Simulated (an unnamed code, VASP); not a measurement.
## One calculation of Si, two programs

```
Si
1.0
     3.76737    0.00000    0.00000
    -1.88368    3.26264    0.00000
     0.00000    0.00000    6.38167
Si
4
Direct
  0.33333 0.66667 0.00001
  0.66667 0.33333 0.50001
  0.33333 0.66667 0.37399
  0.66667 0.33333 0.87399
```

Change from the starting cell: strained cell.

Alike in both runs: task relaxation of the atoms; functional PBEsol; k mesh 9 × 9 × 6; occupations gaussian, width 0.01 eV; no spin polarisation.

|  | VASP | unnamed code |
| --- | --- | --- |
| version | VASP 6.6.1 | unnamed code |
| potentials or method | VASP PAW PBE potentials, release 64 (Si) | scalar-relativistic, plane waves, PAW |
| plane-wave cutoff (eV) | 450 | 420 |
| valence electrons in the cell | 16 | 16 |

```csv
,VASP,unnamed code,unnamed code less VASP
"gap on the k mesh at the Fermi level, each at its own relaxed structure (eV)",0.34,0.35,+0.008
```

VASP's potentials were made for PBE, not for PBEsol, and the unnamed code warns of the same on its side. The unnamed code's warnings: stress scf threshold loose.

Run times:

- unnamed code: 4.6 s of wall time on 3 threads of an Intel Xeon at 2.3 GHz, started by `dft run input.yaml --threads 3 --pin off --max-ram 6144MiB --backend cpu --events-out ev --progress --plain --runs-dir out`.

Each time is that of a single run on a host shared with other jobs, which can slow it. The unnamed code's time covers its whole relaxation, of 4 steps. The unnamed code was a development build. These times show the scale of the cost.
